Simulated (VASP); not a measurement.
Set up this calculation in VASP 6.6.1, as the native input.

| Quantity | Value |
| --- | --- |
| Task | electric field gradients |
| Functional | PBE |
| Potentials or basis | VASP PAW PBE potentials, release 64 (Au) |
| Cutoff | 520 eV |
| k mesh | 12 × 12 × 12 |
| Occupations | fermi-dirac, width 0.08 eV |
| Spin | no spin polarisation |
| Dipole correction | no |
| Further INCAR settings | ALGO = Normal; EDIFF = 1e-08; NBANDS = 12 |

The structure of Au lies in POSCAR:

```
Au
1.0
    2.7478366890      0.0000000000      0.0000000000
    0.0000000000      2.7478366890      0.0000000000
    0.0000000000      0.0000000000      2.7478366890
Au
1
Direct
    0.0000000000      0.0000000000      0.0000000000
```

These files were run (other wordings do the same):

INCAR

```
SYSTEM = Au
PREC     = Accurate       ! precision mode
ENCUT    = 520            ! plane-wave cutoff, eV
EDIFF    = 1E-8           ! SCF threshold, eV
ISMEAR   = -1             ! smearing method
SIGMA    = 0.08           ! smearing width, eV
LREAL    = .FALSE.        ! projectors in reciprocal space
LASPH    = .TRUE.         ! aspherical terms in the spheres
NELM     = 80             ! most SCF steps
ALGO     = Normal         ! electronic algorithm
ISIF     = 2              ! what is computed and relaxed
LWAVE    = .FALSE.        ! write WAVECAR
LCHARG   = .FALSE.        ! write CHGCAR
GGA      = PE             ! functional
LEFG     = .TRUE.       
NBANDS   = 12             ! bands
```

KPOINTS

```
regular mesh
0
G
  12 12 12
  0 0 0
```

Potentials or basis: VASP PAW PBE potentials, release 64 (Au).

Run with:

```bash
$ cat potpaw_PBE.64/Au/POTCAR > POTCAR
$ mpirun -np 1 vasp_std > vasp.out
```

It gave:

```
Pressure : -0.2 GPa
```

Caveat: without QUAD_EFG the Cq values of the log hold for a quadrupole moment of 1 mb, not for the nuclei.

It took 24 s on 1 thread of Intel Xeon 8259CL, on a shared host, peak memory 0.14 GiB.
